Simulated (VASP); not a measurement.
# Tl2S3 (P4/mmm) in VASP: a series of runs

Runs on Tl2S3. Level: PBE. Tasks: single point, relaxation of cell and atoms.

All numbers are computed with VASP 6.6.1; they aren't measurements. Logs are shortened: lines on timing, memory, paths and dates and some standing lists are left out, and cuts for length are marked.

### Step 1. The cell of the first run

It takes space group P4/mmm (No. 123, tetragonal). Conventional cell: a = 5.474 Å, b = 5.474 Å, c = 4.871 Å, α = 90.00°, β = 90.00°, γ = 90.00°. Within 4.1 Å of Tl (site symmetry mmm) lie 8 S at 3.11 to 3.66 Å and 4 Tl at 3.87 Å. S (site symmetry 4mm) has 1 S at 1.93 Å within 2.6 Å. S (site symmetry 4/mmm) has 8 Tl at 3.66 Å and 10 S at 3.99 to 4.87 Å within 4.9 Å.

The cell was generated, and may not be a known phase.

### Step 2. Single point, PBE

File INCAR:

```
SYSTEM = Tl2S3
PREC     = Accurate       ! precision mode
ENCUT    = 520            ! plane-wave cutoff, eV
EDIFF    = 1E-6           ! SCF threshold, eV
ISMEAR   = 0              ! smearing method
SIGMA    = 0.1            ! smearing width, eV
LREAL    = .False.        ! projectors in reciprocal space
LASPH    = .True.         ! aspherical terms in the spheres
NELM     = 60             ! most SCF steps
ALGO     = Normal         ! electronic algorithm
ISIF     = 2              ! what is computed and relaxed
LWAVE    = .False.        ! write WAVECAR
LCHARG   = .False.        ! write CHGCAR
GGA      = PE             ! functional
NBANDS   = 30             ! bands
```

File KPOINTS:

```
Automatic mesh
0
Gamma
  4 4 2
  0 0 0
```

File POSCAR:

```
Tl2S3
1.0
    5.4741995370      0.0000000000      0.0000000000
    0.0000000000      5.4741995370      0.0000000000
    0.0000000000      0.0000000000      4.8708428585
Tl S
2 3
Direct
    0.0000000000      0.5000000000      0.0000000000
    0.5000000000      0.0000000000      0.0000000000
    0.0000000000      0.0000000000      0.3022495111
    0.0000000000      0.0000000000      0.6977504889
    0.5000000000      0.5000000000      0.5000000000
```

Potentials or basis: VASP PAW PBE potentials, release 64 (Tl_d, S).

On the command line:

```console
$ cat potpaw_PBE.64/Tl_d/POTCAR potpaw_PBE.64/S/POTCAR > POTCAR
$ mpirun -np 1 vasp_std > vasp.out
```

OUTCAR:

```text
SYSTEM = Tl2S3
   PREC = Accurate
   ENCUT = 520
   EDIFF = 1E-6
   ISMEAR = 0
   LREAL = .False.
   LASPH = .True.
   NELM = 60
   ISIF = 2
   GGA = PE

 ion  position               nearest neighbor table
   1  0.000  0.500  0.000-   3 3.11   4 3.11   3 3.11   4 3.11   2 3.87   2 3.87   2 3.87   2 3.87

   2  0.500  0.000  0.000-   3 3.11   4 3.11   3 3.11   4 3.11   1 3.87   1 3.87   1 3.87   1 3.87

   3  0.000  0.000  0.302-   4 1.93   2 3.11   1 3.11   1 3.11   2 3.11
   4  0.000  0.000  0.698-   3 1.93   2 3.11   1 3.11   1 3.11   2 3.11
   5  0.500  0.500  0.500-

  LATTYP: Found a simple tetragonal cell.
 ALAT       =     5.4741995370
 C/A-ratio  =     0.8897817527

  Lattice vectors:

 A1 = (   5.4741995370,   0.0000000000,   0.0000000000)
 A2 = (   0.0000000000,   5.4741995370,   0.0000000000)
 A3 = (   0.0000000000,   0.0000000000,   4.8708428585)

Analysis of symmetry for initial positions (statically):
=====================================================================
 Subroutine PRICEL returns:
 Original cell was already a primitive cell.

 Routine SETGRP: Setting up the symmetry group for a
 simple tetragonal supercell.

 Subroutine GETGRP returns: Found 16 space group operations
 (whereof 16 operations were pure point group operations)
 out of a pool of 16 trial point group operations.

The static configuration has the point symmetry D_4h.

Analysis of symmetry for dynamics (positions and initial velocities):
=====================================================================
 Subroutine PRICEL returns:
 Original cell was already a primitive cell.

 Routine SETGRP: Setting up the symmetry group for a
 simple tetragonal supercell.

 Subroutine GETGRP returns: Found 16 space group operations
 (whereof 16 operations were pure point group operations)
 out of a pool of 16 trial point group operations.

The dynamic configuration has the point symmetry D_4h.

 Subroutine INISYM returns: Found 16 space group operations
 (whereof 16 operations are pure point group operations),
 and found     1 'primitive' translations

----------------------------------------------------------------------------------------

                                     Primitive cell

  volume of cell :     145.9639

  direct lattice vectors                    reciprocal lattice vectors
     5.474199537  0.000000000  0.000000000     0.182675110  0.000000000  0.000000000
     0.000000000  5.474199537  0.000000000     0.000000000  0.182675110  0.000000000
     0.000000000  0.000000000  4.870842858     0.000000000  0.000000000  0.205303277

  length of vectors
     5.474199537  5.474199537  4.870842858     0.182675110  0.182675110  0.205303277

  position of ions in fractional coordinates (direct lattice)
     0.000000000  0.500000000  0.000000000
     0.500000000  0.000000000  0.000000000
     0.000000000  0.000000000  0.302249511
     0.000000000  0.000000000  0.697750489
     0.500000000  0.500000000  0.500000000

  ion indices of the primitive-cell ions
   primitive index   ion index
                 1           1
                 2           2
                 3           3
                 4           4
                 5           5

----------------------------------------------------------------------------------------

 KPOINTS: Automatic mesh

Automatic generation of k-mesh.
 Grid dimensions read from file:
 generate k-points for:    4    4    2

 Generating k-lattice:

  Cartesian coordinates                     Fractional coordinates (reciprocal lattice)
     0.045668777  0.000000000  0.000000000     0.250000000  0.000000000  0.000000000
     0.000000000  0.045668777  0.000000000     0.000000000  0.250000000  0.000000000
     0.000000000  0.000000000  0.102651638     0.000000000  0.000000000  0.500000000

  Length of vectors
     0.045668777  0.045668777  0.102651638

  Shift w.r.t. Gamma in fractional coordinates (k-lattice)
     0.000000000  0.000000000  0.000000000

 Subroutine IBZKPT returns following result:
 ===========================================

 Found     12 irreducible k-points:

 Following reciprocal coordinates:
            Coordinates               Weight
  0.000000  0.000000  0.000000      1.000000
  0.250000  0.000000  0.000000      4.000000
  0.500000  0.000000  0.000000      2.000000
  0.250000  0.250000  0.000000      4.000000
  0.500000  0.250000  0.000000      4.000000
  0.500000  0.500000  0.000000      1.000000
  0.000000  0.000000  0.500000      1.000000
  0.250000  0.000000  0.500000      4.000000
  0.500000  0.000000  0.500000      2.000000
  0.250000  0.250000  0.500000      4.000000
  0.500000  0.250000  0.500000      4.000000
  0.500000  0.500000  0.500000      1.000000
   k-points           NKPTS =     12   k-points in BZ     NKDIM =     12   number of bands    NBANDS=     30
   number of dos      NEDOS =    301   number of ions     NIONS =      5
   total plane-waves  NPLWV =  63504
   dimension x,y,z NGX =    42 NGY =   42 NGZ =   36
   dimension x,y,z NGXF=    84 NGYF=   84 NGZF=   72
   ions per type =               2   3
   NGX,Y,Z   is equivalent  to a cutoff of  12.75, 12.75, 12.29 a.u.
   NGXF,Y,Z  is equivalent  to a cutoff of  25.51, 25.51, 24.57 a.u.
 SYSTEM =  Tl2S3
   PREC   = accura    normal or accurate (medium, high low for compatibility)
   ISTART =      0    job   : 0-new  1-cont  2-samecut
   ICHARG =      2    charge: 1-file 2-atom 10-const
   ISPIN  =      1    spin polarized calculation?
   LNONCOLLINEAR =      F non collinear calculations
   LSORBIT =      F    spin-orbit coupling
   LASPH  =      T    aspherical Exc in radial PAW
   ENCUT  =  520.0 eV  38.22 Ry    6.18 a.u.  10.18 10.18  9.06*2*pi/ulx,y,z
   NELM   =     60;   NELMIN=  2; NELMDL= -5     # of ELM steps
   EDIFF  = 0.1E-05   stopping-criterion for ELM
   LREAL  =      F    real-space projection
   EDIFFG = 0.1E-04   stopping-criterion for IOM
   NSW    =      0    number of steps for IOM
   IBRION =     -1    ionic relax: 0-MD 1-quasi-New 2-CG
   NFREE  =      0    steps in history (QN), initial steepest desc. (CG)
   ISIF   =      2    stress and relaxation
   ISYM   =      2    0-nonsym 1-usesym 2-fastsym
   POTIM  = 0.5000    time-step for ionic-motion
   TEBEG  =    0.0;   TEEND  =   0.0 temperature during run
   PSTRESS=    0.0 pullay stress
   NELECT =      44.0000    total number of electrons
   NUPDOWN=      -1.0000    fix difference up-down
   EMIN   =  10.00;   EMAX   =-10.00  energy-range for DOS
   EFERMI =   0.00;   METHOD = LEGACY
   ISMEAR =     0;   SIGMA  =   0.10  broadening in eV -4-tet -1-fermi 0-gaus
   EFERMI_NEDOS =   21; number of points for ismear=-14 and -15
   IALGO  =     38    algorithm
   IMIX   =      4    mixing-type and parameters
     AMIX     =   0.40;   BMIX     =  1.00
     AMIX_MAG =   1.60;   BMIX_MAG =  1.00
  volume/ion in A,a.u.               =      29.19       197.00
  Fermi-wavevector in a.u.,A,eV,Ry     =   1.097684  2.074322 16.393793  1.204910
  Thomas-Fermi vector in A             =   2.234048
   LORBIT       =      0    0 simple, 1 ext, 2 COOP (PROOUT), +10 PAW based schemes
   GGA     = PE    functional components
   LHFCALC =     F    Hartree Fock is set to
   AEXX    =    0.0000 exact exchange contribution
   IVDW    =     0    specifies the selected vdW correction
   LEPSILON=     F    determine dielectric tensor
   LRPA    =     F    only Hartree local field effects (RPA)
 non-spin polarized calculation
 Gauss-broadening in eV      SIGMA  =   0.10
  energy-cutoff  :      520.00
  volume of cell :      145.96
 maximum number of plane-waves:      3960
 NGX is ok and might be reduce to    42

 number of electron      43.9999998 magnetization

 Free energy of the ion-electron system (eV)
  ---------------------------------------------------
  ext. energy  EPLUGINS =         0.00000000
  ---------------------------------------------------
  free energy    TOTEN  =       -15.81367446 eV

  energy without entropy =      -15.77943773  energy(sigma->0) =      -15.79655609

 E-fermi :   2.8406     XC(G=0):  -8.8001

 val. band max:        2.7886039403   @ k =   0.5000   0.2500   0.0000
 cond. band min:       2.8799044824   @ k =   0.0000   0.0000   0.5000
 fundamental gap:      0.0913005421
 Fermi energy:         2.8406057534

 k-point     1 :       0.0000    0.0000    0.0000
  band No.  band energies     occupation
      1     -12.8124      2.00000
      2      -7.8390      2.00000
      3      -7.7199      2.00000
      4      -7.6030      2.00000
      5      -7.5917      2.00000
      6      -7.5917      2.00000
[... 22 lines left out ...]
     29       9.0027      0.00000
     30       9.0027      0.00000

 k-point     2 :       0.2500    0.0000    0.0000
  band No.  band energies     occupation
      1     -12.7969      2.00000
      2      -7.7851      2.00000
      3      -7.7512      2.00000
      4      -7.6814      2.00000
      5      -7.5849      2.00000
      6      -7.5820      2.00000
[... 22 lines left out ...]
     29       8.5578      0.00000
     30       9.3668      0.00000

 k-point     3 :       0.5000    0.0000    0.0000
  band No.  band energies     occupation
      1     -12.7813      2.00000
      2      -7.8635      2.00000
      3      -7.6894      2.00000
      4      -7.6277      2.00000
      5      -7.5854      2.00000
      6      -7.5790      2.00000
[... 22 lines left out ...]
     29       9.3427      0.00000
     30       9.7100      0.00000

 k-point     4 :       0.2500    0.2500    0.0000
  band No.  band energies     occupation
      1     -12.7820      2.00000
      2      -7.8844      2.00000
      3      -7.7421      2.00000
      4      -7.6671      2.00000
      5      -7.5775      2.00000
      6      -7.5499      2.00000
[... 220 lines left out ...]
     29       8.7244      0.00000
     30       9.7921      0.00000

 k-point    11 :       0.5000    0.2500    0.5000
  band No.  band energies     occupation
      1     -12.5112      2.00000
      2      -8.6574      2.00000
      3      -7.7783      2.00000
      4      -7.6417      2.00000
      5      -7.6153      2.00000
      6      -7.5860      2.00000
[... 22 lines left out ...]
     29       8.7260      0.00000
     30       9.0754      0.00000

 k-point    12 :       0.5000    0.5000    0.5000
  band No.  band energies     occupation
      1     -12.5150      2.00000
      2      -8.4699      2.00000
      3      -7.8222      2.00000
      4      -7.6672      2.00000
      5      -7.6672      2.00000
      6      -7.5843      2.00000
[... 22 lines left out ...]
     29       8.6726      0.00000
     30       9.8163      0.00000

------------------------ aborting loop because EDIFF is reached ----------------------------------------

  FORCE on cell =-STRESS in cart. coord.  units (eV):
  Direction    XX          YY          ZZ          XY          YZ          ZX
  --------------------------------------------------------------------------------------
  -------------------------------------------------------------------------------------
  Total       -0.0445868     -0.0445868     -0.4061732      0.0000000     -0.0000000      0.0000000
  in kB       -0.4894090     -0.4894090     -4.4583738      0.0000000     -0.0000000      0.0000000
  external PRESSURE =      -1.8123973 kB  Pullay stress =       0.0000000 kB

 VOLUME and BASIS-vectors are now :
 -----------------------------------------------------------------------------
  energy-cutoff  :      520.00
  volume of cell :      145.96
      direct lattice vectors                 reciprocal lattice vectors
     5.474199537  0.000000000  0.000000000     0.182675110  0.000000000  0.000000000
     0.000000000  5.474199537  0.000000000     0.000000000  0.182675110  0.000000000
     0.000000000  0.000000000  4.870842858     0.000000000  0.000000000  0.205303277

 POSITION                                       TOTAL-FORCE (eV/Angst)
 -----------------------------------------------------------------------------------
      0.00000      2.73710      0.00000         0.000000      0.000000      0.000000
      2.73710      0.00000      0.00000         0.000000      0.000000      0.000000
      0.00000      0.00000      1.47221        -0.000000     -0.000000      0.225305
      0.00000      0.00000      3.39863         0.000000     -0.000000     -0.225305
      2.73710      2.73710      2.43542         0.000000      0.000000      0.000000
 -----------------------------------------------------------------------------------
    total drift:                                0.000000      0.000000     -0.000000

  FREE ENERGIE OF THE ION-ELECTRON SYSTEM (eV)
  ---------------------------------------------------
  free  energy   TOTEN  =       -15.8136744558 eV

  energy  without entropy=      -15.7794377321  energy(sigma->0) =      -15.79655609
```

Wall time 25 s (1 thread of Intel Xeon 6975P-C (Granite Rapids), shared host); peak memory 0.25 GiB.

Results:

```yaml
Free_energy: -15.8137 eV
Pressure: -0.2 GPa
Largest_force: 0.225 eV/Å
Band_gap_on_the_k_mesh: zero (bands 22 and 23 overlap by 1.22 eV)
```

Forces in eV/Å, atoms in the order of the input:
```
Tl   0.000  0.000  0.000
Tl   0.000  0.000  0.000
S    0.000  0.000  0.225
S    0.000  0.000 -0.225
S    0.000  0.000  0.000
```

Levels at points of the mesh, in eV from the Fermi level:
```tsv
k point	band 18	band 19	band 20	band 21	band 22	band 23	band 24	band 25	band 26	band 27
(0.00, 0.00, 0.00)	-3.43	-0.62	-0.45	-0.45	0.06	0.06	3.04	3.04	4.96	5.10
(0.50, 0.00, 0.00)	-1.92	-1.08	-0.75	0.06	0.10	0.15	3.35	3.85	4.23	4.25
(0.50, 0.50, 0.00)	-1.90	-0.68	-0.68	-0.31	0.09	0.09	1.02	3.60	5.13	5.75
(0.00, 0.00, 0.50)	-3.42	-2.19	-2.19	-0.13	-0.13	0.04	2.41	2.53	2.61	3.64
(0.50, 0.00, 0.50)	-3.47	-1.98	-0.93	-0.68	-0.34	1.00	2.04	3.02	4.00	4.05
(0.50, 0.50, 0.50)	-3.40	-1.76	-0.33	-0.33	0.94	0.94	1.47	3.35	4.61	5.19
```

Caveat: the k points lie up to 0.64 Å⁻¹ apart, too coarse for converged energies and pressures of a metal; spin-orbit coupling is left out, which moves the levels of the heavy elements.

[end of part 1 of 2]

The gap in the log of VASP goes by the Fermi energy; the results here count the filled bands.